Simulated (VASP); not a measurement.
A run of VASP 6.6.1 is set up as follows.

Contents of POSCAR:

```
BN
1.0
    2.6034859088     -2.7115959408      0.0000000000
    2.6034859088      2.7115959408      0.0000000000
    0.0000000000      0.0000000000      2.6067967638
B N
1 1
Direct
    0.5000000000      0.5000000000      0.0000000000
    0.5000000000      0.5000000000      0.5000000000
```

INCAR.step1

```
PREC     = Accurate       # precision mode
ENCUT    = 600            # plane-wave cutoff, eV
ISMEAR   = 0              # smearing method
SIGMA    = 0.02           # smearing width, eV
LREAL    = False          # projectors in reciprocal space
LASPH    = True           # aspherical terms in the spheres
NELM     = 100            # most SCF steps
GGA      = PE             # functional
ALGO     = Normal         # electronic algorithm
EDIFF    = 1E-4           # SCF threshold, eV
LWAVE    = True           # write WAVECAR
LCHARG   = False          # write CHGCAR
```

INCAR.step2

```
PREC     = Accurate       # precision mode
ENCUT    = 600            # plane-wave cutoff, eV
EDIFF    = 1E-7           # SCF threshold, eV
ISMEAR   = 0              # smearing method
SIGMA    = 0.02           # smearing width, eV
LREAL    = False          # projectors in reciprocal space
LASPH    = True           # aspherical terms in the spheres
NELM     = 100            # most SCF steps
ALGO     = Normal         # electronic algorithm
ISIF     = 3              # what is computed and relaxed
LWAVE    = False          # write WAVECAR
LCHARG   = False          # write CHGCAR
METAGGA  = R2SCAN         # meta-GGA
LMIXTAU  = True         
IBRION   = 2              # ionic algorithm
NSW      = 100            # ionic steps
EDIFFG   = -0.01          # ionic threshold
ISTART   = 1
```

The input KPOINTS:

```
Automatic mesh
0
Gamma
  6 6 10
```

Potentials or basis: VASP PAW PBE potentials, release 64 (B, N).

The run is started by

```sh
$ cat potpaw_PBE.64/B/POTCAR potpaw_PBE.64/N/POTCAR > POTCAR
$ cp INCAR.step1 INCAR
$ mpirun -np 1 vasp_std > vasp.out
$ cp INCAR.step2 INCAR
$ mpirun -np 1 vasp_std > vasp.out
```

Q: Predict the relaxed cell.

A: a = 3.806 Å, b = 3.806 Å, c = 2.605 Å, α = 90.00°, β = 90.00°, γ = 92.63°.

Q: Predict the space group after relaxing (to 0.1 Å).

A: Cmmm (No. 65).

Q: Estimate the band gap on the k mesh.

A: 3.46 eV.

Step by step:
| step | energy change (eV) | largest force (eV/Å) | pressure (GPa) | volume (Å³) |
| --- | --- | --- | --- | --- |
| 1 | 0.0000 | 0.0000 | -0.23 | 36.81 |
| 2 | 0.0020 | 0.0000 | 1.51 | 36.66 |
| 3 | -0.0001 | 0.0000 | 0.09 | 36.78 |
| 4 | -0.0001 | 0.0000 | 0.08 | 36.82 |
| 5 | -0.0002 | 0.0000 | 0.07 | 36.94 |
| 6 | -0.0004 | 0.0000 | 0.05 | 37.19 |
| 7 | -0.0005 | 0.0000 | 0.02 | 37.68 |

Caveat: the PAW data sets were made with another functional, which shifts forces and pressure a little. A k mesh can miss the band edges.

The r2SCAN cell relaxation behind this (2 atoms in its input) took 4 min of wall time on one MPI rank of Intel Xeon 6975P-C (Granite Rapids). The host was shared with other jobs, which can slow a run.
